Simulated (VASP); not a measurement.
# K2NaTeAs2 (P1) in VASP: single point with PBE

Aim: the single point of K2NaTeAs2 with PBE.

Everything below comes from runs of VASP 6.6.1. Logs are shortened: lines on timing, memory, paths and dates and some standing lists are left out, and cuts for length are marked.

## 1. The cell of the first run

The typed cell holds 12 atoms: a = 6.991 Å, b = 6.979 Å, c = 9.299 Å, α = 67.96°, β = 112.08°, γ = 90.00°.

## 2. Single point, PBE

Contents of INCAR:

```
SYSTEM = K2NaTeAs2
PREC = Accurate ; ENCUT = 400
EDIFF = 1E-6 ; ISMEAR = 1
SIGMA = 0.15 ; LREAL = .False.
LASPH = .True. ; NELM = 120
ALGO = Normal ; ISIF = 2
LWAVE = .False. ; LCHARG = .True.
GGA = PE ; LELF = .True.
LVHAR = .True. ; NBANDS = 53
GGA_COMPAT = .False.
```

Contents of KPOINTS:

```
Automatic mesh
0
Gamma
  3 3 2
  0 0 0
```

Contents of POSCAR:

```
K2NaTeAs2
1.0
    0.0000000000      0.0000002200      6.9909450000
    6.9785770000     -0.0000002200      0.0000000000
    3.4892887500      7.8784567800     -3.4954727500
Na As Te K
2 4 2 4
Direct
    0.2594623052      0.0024784925      0.0139159161
    0.7509502544     -0.0095763511     -0.0031335029
    0.6003628823      0.6258268468      0.2062950970
    0.3924874130      0.3901661144      0.7917512495
    0.8991211907      0.8220729764      0.7967914477
    0.0825582744      0.1719689296      0.2003189284
    0.7453360062      0.4958706708     -0.0031234613
    0.2581322836      0.5008632198     -0.0014322534
    0.8314303262      0.4216660190      0.6530503439
    0.1957066470      0.5874784990      0.3593703901
    0.6883111208      0.0584982332      0.3587666900
    0.3302128904      0.9160238134      0.6558652631
```

Potentials or basis: VASP PAW PBE potentials, release 64 (Na_pv, As, Te, K_sv).

Started as:

```bash
cat potpaw_PBE.64/Na_pv/POTCAR potpaw_PBE.64/As/POTCAR potpaw_PBE.64/Te/POTCAR potpaw_PBE.64/K_sv/POTCAR > POTCAR
mpirun -np 1 vasp_std > vasp.out
```

OUTCAR:

```text
SYSTEM = K2NaTeAs2
   PREC = Accurate
   ENCUT = 400
   EDIFF = 1E-6
   ISMEAR = 1
   LREAL = .False.
   LASPH = .True.
   NELM = 120
   ISIF = 2
   GGA = PE

 ion  position               nearest neighbor table
   1  0.259  0.002  0.014-
   2  0.751  0.990  0.997-
   3  0.600  0.626  0.206-   8 2.83   7 2.91
   4  0.392  0.390  0.792-   8 2.77   7 2.79
   5  0.899  0.822  0.797-   7 2.85   8 2.85
   6  0.083  0.172  0.200-   7 2.77   8 2.97
   7  0.745  0.496  0.997-   6 2.77   4 2.79   5 2.85   3 2.91   8 3.41   8 3.58  12 3.63   9 3.68

   8  0.258  0.501  0.999-   4 2.77   3 2.83   5 2.85   6 2.97   7 3.41   7 3.58  12 3.62   9 3.70

   9  0.831  0.422  0.653-   7 3.68   8 3.70
  10  0.196  0.587  0.359-
  11  0.688  0.058  0.359-
  12  0.330  0.916  0.656-   8 3.62   7 3.63

  LATTYP: Found a body centered orthorhombic cell.
 ALAT       =     6.9785770000
 B/A-ratio  =     1.0017722811
 C/A-ratio  =     2.2578978494

  Lattice vectors:

 A1 = (  -3.4892887500,  -7.8784567800,   3.4954727500)
 A2 = (   3.4892882500,  -7.8784572200,  -3.4954722500)
 A3 = (   3.4892887500,   7.8784570000,   3.4954722500)

Analysis of symmetry for initial positions (statically):
=====================================================================
 Subroutine PRICEL returns:
 Original cell was already a primitive cell.

 Routine SETGRP: Setting up the symmetry group for a
 body centered orthorhombic supercell.

 Subroutine GETGRP returns: Found  1 space group operations
 (whereof  1 operations were pure point group operations)
 out of a pool of  8 trial point group operations.

The static configuration has the point symmetry C_1 .

Analysis of symmetry for dynamics (positions and initial velocities):
=====================================================================
 Subroutine PRICEL returns:
 Original cell was already a primitive cell.

 Routine SETGRP: Setting up the symmetry group for a
 body centered orthorhombic supercell.

 Subroutine GETGRP returns: Found  1 space group operations
 (whereof  1 operations were pure point group operations)
 out of a pool of  8 trial point group operations.

The dynamic configuration has the point symmetry C_1 .

 Subroutine INISYM returns: Found  1 space group operations
 (whereof  1 operations are pure point group operations),
 and found     1 'primitive' translations

----------------------------------------------------------------------------------------

                                     Primitive cell

  volume of cell :     384.3651

  direct lattice vectors                    reciprocal lattice vectors
     0.000000000  0.000000220  6.990945000     0.000000002  0.063464208  0.143042176
     6.978577000 -0.000000220  0.000000000     0.143295687 -0.063464208  0.000000002
     3.489288750  7.878456780 -3.495472750     0.000000004  0.126928407 -0.000000004

  length of vectors
     6.990945000  6.978577000  9.298577685     0.156488881  0.156720642  0.126928407

  position of ions in fractional coordinates (direct lattice)
     0.259462305  0.002478493  0.013915916
     0.750950254  0.990423649  0.996866497
     0.600362882  0.625826847  0.206295097
     0.392487413  0.390166114  0.791751250
     0.899121191  0.822072976  0.796791448
     0.082558274  0.171968930  0.200318928
     0.745336006  0.495870671  0.996876539
     0.258132284  0.500863220  0.998567747
     0.831430326  0.421666019  0.653050344
     0.195706647  0.587478499  0.359370390
     0.688311121  0.058498233  0.358766690
     0.330212890  0.916023813  0.655865263

  ion indices of the primitive-cell ions
   primitive index   ion index
                 1           1
                 2           2
                 3           3
                 4           4
                 5           5
                 6           6
                 7           7
                 8           8
                 9           9
                10          10
                11          11
                12          12

----------------------------------------------------------------------------------------

 KPOINTS: Automatic mesh

Automatic generation of k-mesh.
 Grid dimensions read from file:
 generate k-points for:    3    3    2

 Generating k-lattice:

  Cartesian coordinates                     Fractional coordinates (reciprocal lattice)
     0.000000001  0.021154736  0.047680725     0.333333333 -0.000000000  0.000000000
     0.047765229 -0.021154736  0.000000001     0.000000000  0.333333333 -0.000000000
     0.000000002  0.063464204 -0.000000002     0.000000000 -0.000000000  0.500000000

  Length of vectors
     0.052162960  0.052240214  0.063464204

  Shift w.r.t. Gamma in fractional coordinates (k-lattice)
     0.000000000  0.000000000  0.000000000

 -----------------------------------------------------------------------------
|                                                                             |
|           W    W    AA    RRRRR   N    N  II  N    N   GGGG   !!!           |
|           W    W   A  A   R    R  NN   N  II  NN   N  G    G  !!!           |
|           W    W  A    A  R    R  N N  N  II  N N  N  G       !!!           |
|           W WW W  AAAAAA  RRRRR   N  N N  II  N  N N  G  GGG   !            |
|           WW  WW  A    A  R   R   N   NN  II  N   NN  G    G                |
|           W    W  A    A  R    R  N    N  II  N    N   GGGG   !!!           |
|                                                                             |
|     Your reciprocal lattice and k-lattice belong to different lattice       |
|     classes:                                                                |
|                                                                             |
|        The reciprocal lattice is face-centered orthorhombic,                |
|        whereas your k-lattice is triclinic.                                 |
|                                                                             |
|     Results are often still useful ...                                      |
|                                                                             |
 -----------------------------------------------------------------------------

 WARNING: IBZKPT: internal override: KBLOWUP is changed to .FALSE.
      ... skipping the blow-up phase ...

 Subroutine IBZKPT returns following result:
 ===========================================

 Found     10 irreducible k-points:

 Following reciprocal coordinates:
            Coordinates               Weight
  0.000000  0.000000  0.000000      1.000000
  0.333333 -0.000000 -0.000000      2.000000
  0.000000  0.333333 -0.000000      2.000000
  0.333333  0.333333  0.000000      2.000000
 -0.333333  0.333333  0.000000      2.000000
 -0.000000 -0.000000  0.500000      1.000000
  0.333333  0.000000  0.500000      2.000000
 -0.000000  0.333333  0.500000      2.000000
  0.333333  0.333333  0.500000      2.000000
 -0.333333  0.333333  0.500000      2.000000
   k-points           NKPTS =     10   k-points in BZ     NKDIM =     10   number of bands    NBANDS=     53
   number of dos      NEDOS =    301   number of ions     NIONS =     12
   total plane-waves  NPLWV = 147456
   dimension x,y,z NGX =    48 NGY =   48 NGZ =   64
   dimension x,y,z NGXF=    96 NGYF=   96 NGZF=  128
   ions per type =               2   4   2   4
   NGX,Y,Z   is equivalent  to a cutoff of  11.41, 11.43, 11.44 a.u.
   NGXF,Y,Z  is equivalent  to a cutoff of  22.83, 22.87, 22.88 a.u.
 SYSTEM =  K2NaTeAs2
   PREC   = accura    normal or accurate (medium, high low for compatibility)
   ISTART =      0    job   : 0-new  1-cont  2-samecut
   ICHARG =      2    charge: 1-file 2-atom 10-const
   ISPIN  =      1    spin polarized calculation?
   LNONCOLLINEAR =      F non collinear calculations
   LSORBIT =      F    spin-orbit coupling
   LASPH  =      T    aspherical Exc in radial PAW
   ENCUT  =  400.0 eV  29.40 Ry    5.42 a.u.  11.40 11.38 15.16*2*pi/ulx,y,z
   NELM   =    120;   NELMIN=  2; NELMDL= -5     # of ELM steps
   EDIFF  = 0.1E-05   stopping-criterion for ELM
   LREAL  =      F    real-space projection
   EDIFFG = 0.1E-04   stopping-criterion for IOM
   NSW    =      0    number of steps for IOM
   IBRION =     -1    ionic relax: 0-MD 1-quasi-New 2-CG
   NFREE  =      0    steps in history (QN), initial steepest desc. (CG)
   ISIF   =      2    stress and relaxation
   ISYM   =      2    0-nonsym 1-usesym 2-fastsym
   POTIM  = 0.5000    time-step for ionic-motion
   TEBEG  =    0.0;   TEEND  =   0.0 temperature during run
   PSTRESS=    0.0 pullay stress
   NELECT =      82.0000    total number of electrons
   NUPDOWN=      -1.0000    fix difference up-down
   EMIN   =  10.00;   EMAX   =-10.00  energy-range for DOS
   EFERMI =   0.00;   METHOD = LEGACY
   ISMEAR =     1;   SIGMA  =   0.15  broadening in eV -4-tet -1-fermi 0-gaus
   EFERMI_NEDOS =   21; number of points for ismear=-14 and -15
   IALGO  =     38    algorithm
   IMIX   =      4    mixing-type and parameters
     AMIX     =   0.40;   BMIX     =  1.00
     AMIX_MAG =   1.60;   BMIX_MAG =  1.00
  volume/ion in A,a.u.               =      32.03       216.15
  Fermi-wavevector in a.u.,A,eV,Ry     =   0.978209  1.848546 13.019307  0.956892
  Thomas-Fermi vector in A             =   2.108966
   LORBIT       =      0    0 simple, 1 ext, 2 COOP (PROOUT), +10 PAW based schemes
   GGA     = PE    functional components
   LHFCALC =     F    Hartree Fock is set to
   AEXX    =    0.0000 exact exchange contribution
   IVDW    =     0    specifies the selected vdW correction
   LEPSILON=     F    determine dielectric tensor
   LRPA    =     F    only Hartree local field effects (RPA)
 non-spin polarized calculation
 Methfessel and Paxton  Order N= 1 SIGMA  =   0.15
  energy-cutoff  :      400.00
  volume of cell :      384.37
 maximum number of plane-waves:      7000
 NGX is ok and might be reduce to    48

 number of electron      81.9999988 magnetization

 Free energy of the ion-electron system (eV)
  ---------------------------------------------------
  ext. energy  EPLUGINS =         0.00000000
  ---------------------------------------------------
  free energy    TOTEN  =       -34.09766511 eV

  energy without entropy =      -34.10060089  energy(sigma->0) =      -34.09864370

 E-fermi :   2.9101     XC(G=0):  -7.9996

 val. band max:        2.8914635354   @ k =   0.0000   0.3333  -0.0000
 cond. band min:       2.9477809232   @ k =   0.3333  -0.0000  -0.0000
 fundamental gap:      0.0563173878
 Fermi energy:         2.9100645249

 k-point     1 :       0.0000    0.0000    0.0000
  band No.  band energies     occupation
      1     -28.6354      2.00000
      2     -28.6083      2.00000
      3     -28.5626      2.00000
      4     -28.5334      2.00000
      5     -21.7322      2.00000
      6     -21.7242      2.00000
[... 45 lines left out ...]
     52       6.3820      0.00000
     53       6.4467      0.00000

 k-point     2 :       0.3333   -0.0000   -0.0000
  band No.  band energies     occupation
      1     -28.6351      2.00000
      2     -28.6086      2.00000
      3     -28.5624      2.00000
      4     -28.5336      2.00000
      5     -21.7321      2.00000
      6     -21.7219      2.00000
[... 45 lines left out ...]
     52       6.1358      0.00000
     53       6.1665      0.00000
[... 390 lines left out ...]
     52       6.1608      0.00000
     53       6.4687      0.00000

 k-point    10 :      -0.3333    0.3333    0.5000
  band No.  band energies     occupation
      1     -28.6350      2.00000
      2     -28.6085      2.00000
      3     -28.5625      2.00000
      4     -28.5337      2.00000
      5     -21.7321      2.00000
      6     -21.7219      2.00000
[... 45 lines left out ...]
     52       6.2323      0.00000
     53       6.3677      0.00000

------------------------ aborting loop because EDIFF is reached ----------------------------------------

  FORCE on cell =-STRESS in cart. coord.  units (eV):
  Direction    XX          YY          ZZ          XY          YZ          ZX
  --------------------------------------------------------------------------------------
  -------------------------------------------------------------------------------------
  Total        1.4671564      2.9673707      7.7370300      0.6253096     -0.6557656      0.2108016
  in kB        6.1156562     12.3691102     32.2508330      2.6065240     -2.7334760      0.8786997
  external PRESSURE =      16.9118665 kB  Pullay stress =       0.0000000 kB

 VOLUME and BASIS-vectors are now :
 -----------------------------------------------------------------------------
  energy-cutoff  :      400.00
  volume of cell :      384.37
      direct lattice vectors                 reciprocal lattice vectors
     0.000000000  0.000000220  6.990945000     0.000000002  0.063464208  0.143042176
     6.978577000 -0.000000220  0.000000000     0.143295687 -0.063464208  0.000000002
     3.489288750  7.878456780 -3.495472750     0.000000004  0.126928407 -0.000000004

 POSITION                                       TOTAL-FORCE (eV/Angst)
 -----------------------------------------------------------------------------------
      0.06585      0.10964      1.76524        -0.067693     -0.163075     -0.000685
     10.39010      7.85377      1.76533         0.090735      0.019080     -0.072418
      5.08720      1.62529      3.47601         0.286711      0.409384     -0.109329
      5.48545      6.23778     -0.02369        -0.585079     -0.270533      0.029399
      8.51713      6.27749      3.50054         0.222585     -0.075004      0.009928
      1.89907      1.57820     -0.12305        -0.127137      0.242260     -0.130545
      6.93886      7.85385      1.72605        -0.184542      0.130203      0.231490
      6.97960      7.86717     -1.68588         0.294991      0.003167      0.238412
      5.22131      5.14503      3.52976        -0.046654     -0.068351     -0.002984
      5.35371      2.83128      0.11200        -0.151743     -0.077107     -0.101826
      1.66008      2.82653      3.55789         0.111184     -0.004982     -0.041508
      8.68105      5.16721      0.01594         0.156642     -0.145042     -0.049933
 -----------------------------------------------------------------------------------
    total drift:                                0.000466     -0.000794      0.000782

  FREE ENERGIE OF THE ION-ELECTRON SYSTEM (eV)
  ---------------------------------------------------
  free  energy   TOTEN  =       -34.0976651077 eV

  energy  without entropy=      -34.1006008886  energy(sigma->0) =      -34.09864370
```

It took 3 min on 1 thread of Intel Xeon (Emerald Rapids), shared host; peak memory 0.44 GiB.

What came out:

- Free energy: -34.0977 eV
- Pressure: 1.7 GPa
- Largest force: 0.645 eV/Å
- Band gap on the k mesh: 0.06 eV (least direct gap 0.12 eV)

Forces in eV/Å, atoms in the order of the input:
```
Na  -0.068 -0.163 -0.001
Na   0.091  0.019 -0.072
As   0.287  0.409 -0.109
As  -0.585 -0.271  0.029
As   0.223 -0.075  0.010
As  -0.127  0.242 -0.131
Te  -0.185  0.130  0.231
Te   0.295  0.003  0.238
K   -0.047 -0.068 -0.003
K   -0.152 -0.077 -0.102
K    0.111 -0.005 -0.042
K    0.157 -0.145 -0.050
```

Stress tensor (GPa, compression positive):
```
 0.61  0.26  0.09
 0.26  1.24 -0.27
 0.09 -0.27  3.23
```

Caveat: spin-orbit coupling is left out, which moves the levels of the heavy elements. A k mesh can miss the band edges.
